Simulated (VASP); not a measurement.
Crystal: Cr.

```
Cr
1.0
     4.57791    0.00000    0.00000
     0.00000    4.57791    0.00000
     0.00000    0.00000    4.57791
Cr
8
Direct
  0.00000 0.00000 0.00000
  0.50000 0.50000 0.50000
  0.25000 0.00000 0.50000
  0.75000 0.00000 0.50000
  0.50000 0.25000 0.00000
  0.50000 0.75000 0.00000
  0.00000 0.50000 0.25000
  0.00000 0.50000 0.75000
```

```yaml
Program: VASP 6.6.1
Task: relaxation of cell and atoms
Functional: r2SCAN
Potentials_or_basis: VASP PAW PBE potentials, release 64 (Cr_pv)
Cutoff: 600 eV
k_mesh: 6 × 6 × 6
Occupations: fermi-dirac, width 0.1 eV
Spin: no spin polarisation
```

At the start: pressure -10.7 GPa; volume 11.99 Å³/atom.

Task: How do energy, volume and symmetry change on relaxing?

Result: Over 4 steps the energy falls by 17.4 meV/atom and the volume is 11.49 Å³/atom (-4.2 %); space group Pm-3n (No. 223, to 0.1 Å) before and after.

The path:
| step | energy change (eV) | largest force (eV/Å) | pressure (GPa) | volume (Å³) |
| --- | --- | --- | --- | --- |
| 1 | 0.0000 | 0.0000 | -10.68 | 95.94 |
| 2 | 0.3277 | 0.0000 | 24.03 | 85.27 |
| 3 | -0.1392 | 0.0000 | -0.25 | 92.01 |
| 4 | -0.1393 | 0.0000 | -0.02 | 91.93 |

Final structure:
```
CELL_PARAMETERS angstrom
4.51319 0.00000 0.00000
0.00000 4.51319 0.00000
0.00000 0.00000 4.51319
ATOMIC_POSITIONS crystal
Cr 0.00000 0.00000 0.00000
Cr 0.50000 0.50000 0.50000
Cr 0.25000 0.00000 0.50000
Cr 0.75000 0.00000 0.50000
Cr 0.50000 0.25000 0.00000
Cr 0.50000 0.75000 0.00000
Cr 0.00000 0.50000 0.25000
Cr 0.00000 0.50000 0.75000
```

Caveat: the PAW data sets were made with another functional, which shifts forces and pressure a little; the run has no spin polarisation.

The r2SCAN cell relaxation behind this (8 atoms in its input) needed 74 min (wall time) on one MPI rank of virtual AMD Turin. Launch command: `mpirun -np 1 vasp_std > vasp.out`. The host was shared with other jobs, which can slow a run.
